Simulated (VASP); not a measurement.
A run of VASP 6.6.1:

INCAR

```
  PREC = Accurate
  ENCUT = 520
  EDIFF = 1E-7
  ISMEAR = 0
  SIGMA = 0.1
  LREAL = Auto
  LASPH = True
  NELM = 80
  ALGO = Normal
  ISIF = 2
  LWAVE = False
  LCHARG = False
  GGA = PE
  IBRION = 2
  NSW = 65
  EDIFFG = -0.025
  LUSENCCL = False
```

File KPOINTS:

```
Automatic mesh
0
Gamma
  5 5 5
```

POSCAR

```
Au
1.0
   -4.1578961662      4.1578961662     -4.1578961662
    4.1578961662      4.1578961662      4.1578961662
    4.1578961662     -4.1578961662     -4.1578961662
Au
15
Direct
    0.0000000000      0.2500000000      0.7500000000
    0.5000000000      0.0000000000      0.5000000000
    0.7500000000      0.5000000000      0.7500000000
    0.2500000000      0.2500000000      0.5000000000
    0.5000000000      0.7500000000      0.7500000000
    0.0000000000      0.5000000000      0.5000000000
    0.7500000000      0.0000000000      0.2500000000
    0.5000000000      0.2500000000      0.2500000000
    0.7500000000      0.7500000000      0.5000000000
    0.0000000000      0.0000000000      0.0000000000
    0.2500000000      0.5000000000      0.2500000000
    0.0000000000      0.7500000000      0.2500000000
    0.7500000000      0.2500000000      0.0000000000
    0.5000000000      0.5000000000      0.0000000000
    0.2500000000      0.7500000000      0.0000000000
```

Potentials or basis: VASP PAW PBE potentials, release 64 (Au).

Command:

```console
$ cat potpaw_PBE.64/Au/POTCAR > POTCAR
$ mpirun -np 1 vasp_std > vasp.out
```

Hardware: 1 × NVIDIA H100 80GB with 1 thread of AMD EPYC 7R13 Processor (Zen 3), with other jobs on the host.

**Question.** How long does it take, and how much memory?

**Answer.** Wall time 8.2 min on 1 × NVIDIA H100 80GB with 1 thread of AMD EPYC 7R13 Processor (Zen 3), with other jobs on the host, peak memory 1.5 GiB. Counts: scf iterations 41, k points 10, ion steps 4.
